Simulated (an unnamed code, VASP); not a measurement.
Two plane-wave programs on Hf27ZnH10C4O54

```
CELL_PARAMETERS angstrom
10.77631 0.00000 0.00000
5.38815 9.33256 0.00000
0.00000 0.00000 22.83235
ATOMIC_POSITIONS crystal
Hf 0.11111 0.11111 0.14161
Hf 0.44444 0.11111 0.14161
Hf 0.77778 0.11111 0.14161
Hf 0.11111 0.44444 0.14161
Hf 0.44444 0.44444 0.14161
Hf 0.77778 0.44444 0.14161
Hf 0.11111 0.77778 0.14161
Hf 0.44444 0.77778 0.14161
Hf 0.77778 0.77778 0.14161
Hf 0.88860 0.22287 0.26764
Hf 0.22152 0.22301 0.26758
Hf 0.55563 0.22197 0.26666
Hf 0.89112 0.55098 0.26807
Hf 0.22737 0.55801 0.26913
Hf 0.54835 0.55768 0.26893
Hf 0.89057 0.88802 0.26793
Hf 0.22329 0.88667 0.26740
Hf 0.55465 0.88806 0.26803
Hf 0.99603 0.00065 0.39494
Hf 0.33573 0.00166 0.39482
Hf 0.66602 0.00145 0.39120
Hf 0.99982 0.33289 0.39453
Hf 0.33352 0.33215 0.39405
Hf 0.66739 0.33085 0.39434
Hf 0.99922 0.66713 0.39628
Hf 0.32441 0.68632 0.41118
Hf 0.66808 0.66731 0.39653
O 0.10849 0.11702 0.42834
O 0.44874 0.10967 0.43182
O 0.77421 0.10889 0.43212
O 0.10874 0.44689 0.42741
O 0.48061 0.36821 0.44855
O 0.77818 0.44692 0.42714
O 0.08804 0.78884 0.43004
O 0.45567 0.78934 0.42934
O 0.78025 0.77299 0.42908
O 0.88889 0.22222 0.17372
O 0.22222 0.22222 0.17372
O 0.55556 0.22222 0.17372
O 0.88889 0.55556 0.17372
O 0.22222 0.55556 0.17372
O 0.55556 0.55556 0.17372
O 0.88889 0.88889 0.17372
O 0.22222 0.88889 0.17372
O 0.55556 0.88889 0.17372
O 0.00560 0.99762 0.30156
O 0.32997 0.99739 0.30165
O 0.66632 0.00100 0.29600
O 0.00230 0.32761 0.30274
O 0.32804 0.33927 0.29968
O 0.66636 0.33926 0.29989
O 0.01602 0.66241 0.30470
O 0.33140 0.67110 0.29115
O 0.65476 0.66186 0.30515
O 0.11011 0.11316 0.23473
O 0.44116 0.11145 0.23636
O 0.78047 0.11162 0.23626
O 0.10652 0.44450 0.23580
O 0.44682 0.43997 0.23475
O 0.78189 0.44476 0.23567
O 0.10527 0.78109 0.23402
O 0.44728 0.78102 0.23401
O 0.78134 0.77010 0.23905
O 0.88314 0.22048 0.36351
O 0.22870 0.22121 0.36306
O 0.55669 0.22030 0.35826
O 0.88800 0.55807 0.36031
O 0.25279 0.54992 0.37141
O 0.52995 0.54841 0.37214
O 0.88010 0.89507 0.36040
O 0.22382 0.88453 0.36820
O 0.55836 0.89530 0.36040
O 0.00000 0.00000 0.10949
O 0.33333 0.00000 0.10949
O 0.66667 0.00000 0.10949
O 0.00000 0.33333 0.10949
O 0.33333 0.33333 0.10949
O 0.66667 0.33333 0.10949
O 0.00000 0.66667 0.10949
O 0.33333 0.66667 0.10949
O 0.66667 0.66667 0.10949
C 0.33268 0.66590 0.50874
C 0.47478 0.61040 0.54139
C 0.59594 0.11667 0.57812
C 0.61191 0.96916 0.56636
H 0.25497 0.77432 0.52491
H 0.28339 0.59990 0.51936
H 0.46538 0.59889 0.58892
H 0.51736 0.68349 0.53569
H 0.55786 0.50476 0.52525
H 0.51509 0.17450 0.61221
H 0.69706 0.10590 0.59426
H 0.51224 0.97783 0.54971
H 0.69579 0.90726 0.53385
H 0.64107 0.90435 0.60663
Zn 0.54199 0.23726 0.50975
```

Alike in both runs: task single point; functional PBEsol; k mesh 1 × 1 × 1; occupations gaussian, width 0.03 eV; no spin polarisation.

```csv
,VASP,unnamed code
version,VASP 6.6.1,unnamed code
potentials or method,"VASP PAW PBE potentials, release 64 (Hf_pv, O, C, H, Zn)","scalar-relativistic, plane waves, PAW"
plane-wave cutoff (eV),520,420
valence electrons in the cell,632,1064
```

```tsv
	VASP	unnamed code	unnamed code less VASP
rms of the force components (eV/Å)	0.200	0.175	-0.0259
```

VASP's potentials were made for PBE, not for PBEsol. VASP's potentials hold 632 valence electrons a cell and the unnamed code's 1064, so a difference there can come from the potentials and not from the codes.

The k mesh is coarse, so the values compare programs but aren't converged. Spin-orbit coupling is off throughout.

Cost of the runs:

- unnamed code: 4.1 s of wall time on 1 NVIDIA H100 GPU, with 4 threads of an AMD EPYC 7R13 (Zen 3).

Each time is that of a single run on a host shared with other jobs, which can slow it. A run may also have computed things that aren't shown. The unnamed code was a development build.
